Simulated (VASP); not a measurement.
Input of a VASP 6.6.1 run:

Contents of INCAR:

```
SYSTEM = Ta3HC4
PREC = Accurate
ENCUT = 520
EDIFF = 1E-7
ISMEAR = 0
SIGMA = 0.1
LREAL = .False.
LASPH = .True.
NELM = 120
ALGO = Normal
ISIF = 2
LWAVE = .False.
LCHARG = .False.
LDIPOL = .True.
IDIPOL = 3
DIPOL = 0.5 0.5 0.479
GGA = PS
IBRION = 2
NSW = 90
EDIFFG = -0.03
GGA_COMPAT = .False.
NELMIN = 4
NELMDL = -8
```

KPOINTS

```
Automatic mesh
0
Gamma
  9 9 1
  0 0 0
```

File POSCAR:

```
Ta3HC4
1.0
    3.1393032007      0.0000000000      0.0000000000
   -1.5696516003      2.7187163220      0.0000000000
    0.0000000000      0.0000000000     26.6896909896
C Ta H
4 3 1
Selective dynamics
Direct
    0.3333333333      0.6666666667      0.3184750248  F F F
    0.0000000000      0.0000000000      0.4145132416  F F F
    0.6666666667      0.3333333333      0.5091007386  T T T
    0.3333333333      0.6666666667      0.5999630155  T T T
    0.6666666667      0.3333333333      0.3664941332  F F F
    0.3333333333      0.6666666667      0.4634286839  T T T
    0.0000000000      0.0000000000      0.5625887657  T T T
    0.6666666667      0.3333333333      0.5954668975  T T T
```

Potentials or basis: VASP PAW PBE potentials, release 64 (C, Ta_pv, H).

Command:

```console
$ cat potpaw_PBE.64/C/POTCAR potpaw_PBE.64/Ta_pv/POTCAR potpaw_PBE.64/H/POTCAR > POTCAR
$ mpirun -np 1 vasp_std > vasp.out
```

Task: Estimate the energy gained by relaxing.

Result: 54.3 meV/atom.

Task: What does it give for the band gap on the k mesh?

Result: 0.10 eV (least direct gap 0.11 eV).

Final structure:
```yaml
crystal:
  lattice:
    - [3.13930, 0.00000, 0.00000]
    - [-1.56965, 2.71872, 0.00000]
    - [0.00000, 0.00000, 26.68969]
  atoms:
    - { symbol: C, position: [0.33333, 0.66667, 0.31848] }
    - { symbol: C, position: [0.00000, 0.00000, 0.41451] }
    - { symbol: C, position: [0.66667, 0.33333, 0.51056] }
    - { symbol: C, position: [0.33333, 0.66667, 0.60313] }
    - { symbol: Ta, position: [0.66667, 0.33333, 0.36649] }
    - { symbol: Ta, position: [0.33333, 0.66667, 0.46140] }
    - { symbol: Ta, position: [0.00000, 0.00000, 0.56146] }
    - { symbol: H, position: [0.66667, 0.33333, 0.61071] }
```

Caveat: spin-orbit coupling is left out, which moves the levels of the heavy elements.

Time and hardware: the PBEsol relaxation behind this (8 atoms in its input) took 43 min on one MPI rank of virtual AMD Turin. The host was shared with other jobs, which can slow a run.
